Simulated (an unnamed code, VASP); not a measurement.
## MgSe: VASP beside the unnamed code

```xyz
2
Lattice="0.0000 2.9736 2.9736 2.9736 0.0000 2.9736 2.9736 2.9736 0.0000" Properties=species:S:1:pos:R:3 pbc="T T T"
Mg    0.0000    0.0000    0.0000
Se    4.4604    4.4604    4.4604
```

Alike in both runs: functional r2SCAN; k mesh 8 × 8 × 8; occupations gaussian, width 0.02 eV; no spin polarisation.

The unnamed code relaxed the structure, and its values are those at the end. VASP's run is a single point on that final structure, the one shown.

|  | VASP | unnamed code |
| --- | --- | --- |
| version | VASP 6.6.1 | unnamed code |
| potentials or method | VASP PAW PBE potentials, release 64 (Mg, Se), cutoff 660 eV | scalar-relativistic, plane waves, PAW |
| valence electrons in the cell | 8 | 26 |

The unnamed code gave:

| Item | Value |
| --- | --- |
| gap on the k mesh at the Fermi level (eV) | 3.33 |
| least direct gap on the mesh (eV) | 3.33 |
| pressure (GPa) | 0.0 |

What did VASP give for the same quantities?

gap on the k mesh at the Fermi level (eV): 3.32; least direct gap on the mesh (eV): 3.32; pressure (GPa): -0.2.

VASP's potentials were made for PBE, not for r2SCAN. VASP's potentials hold 8 valence electrons a cell and the unnamed code's 26, so a difference there can come from the potentials and not from the codes.

Cost of the runs:

|  | VASP | unnamed code |
| --- | --- | --- |
| wall time | not given | 6.5 s |
| run on | 1 core | 1 thread |
| processor | Intel Xeon Platinum 8259CL (Skylake/Cascade Lake) | AMD EPYC 9R45 (Zen 5) |
| launch command | `mpirun -np 1 vasp_std > vasp.out` | `dft run input.yaml --threads 1 --pin off --max-ram 2560MiB --backend cpu --events-out ev --progress --plain --runs-dir out` |

Each time is that of a single run on a shared host, so it is rough. The unnamed code's time covers its whole relaxation, of 3 steps. The unnamed code was a development build.
